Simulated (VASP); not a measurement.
Input of a VASP 6.6.1 run:

INCAR

```
  PREC = Accurate
  ENCUT = 600
  EDIFF = 1E-6
  ISMEAR = 0
  SIGMA = 0.05
  LREAL = F
  LASPH = T
  NELM = 100
  ALGO = Normal
  ISIF = 3
  LWAVE = F
  LCHARG = F
  GGA = PS
  IBRION = 2
  NSW = 50
  EDIFFG = -0.01
```

File KPOINTS:

```
regular mesh
0
Gamma
  12 12 8
```

File POSCAR:

```
RuF2
1.0
    3.2196253730      0.0000000000      0.0000000000
   -1.6098126865      2.7882773636      0.0000000000
    0.0000000000      0.0000000000      4.3056267936
Ru F
1 2
Direct
    0.0000000000      0.0000000000      0.0000000000
    0.3333333333      0.6666666667      0.2223063709
    0.6666666667      0.3333333333      0.7776936291
```

Potentials or basis: VASP PAW PBE potentials, release 64 (Ru_pv, F).

Launch:

```console
$ cat potpaw_PBE.64/Ru_pv/POTCAR potpaw_PBE.64/F/POTCAR > POTCAR
$ mpirun -np 1 vasp_std > vasp.out
```

Task: What does it give for the band gap on the k mesh?

Result: 0.40 eV (least direct gap 0.83 eV).

Task: Predict the relaxed volume.

Result: 12.37 Å³/atom.

Task: What does it give for the relaxed cell?

Result: a = 3.233 Å, b = 3.233 Å, c = 4.099 Å, α = 90.00°, β = 90.00°, γ = 120.00°.

Task: What does it give for the space group after relaxing (to 0.1 Å)?

Result: P-3m1 (No. 164).

Forces in eV/Å, atoms in the order of the input:
```
Ru   0.000  0.000  0.000
F    0.000  0.000  0.009
F    0.000  0.000 -0.009
```

Caveat: the PAW data sets were made with another functional, which shifts forces and pressure a little. A k mesh can miss the band edges.

Time and hardware: the PBEsol cell relaxation behind this (3 atoms in its input) took 3.6 min of wall time on one MPI rank of Intel Xeon 6975P-C (Granite Rapids). The host was shared, so the time is rough.
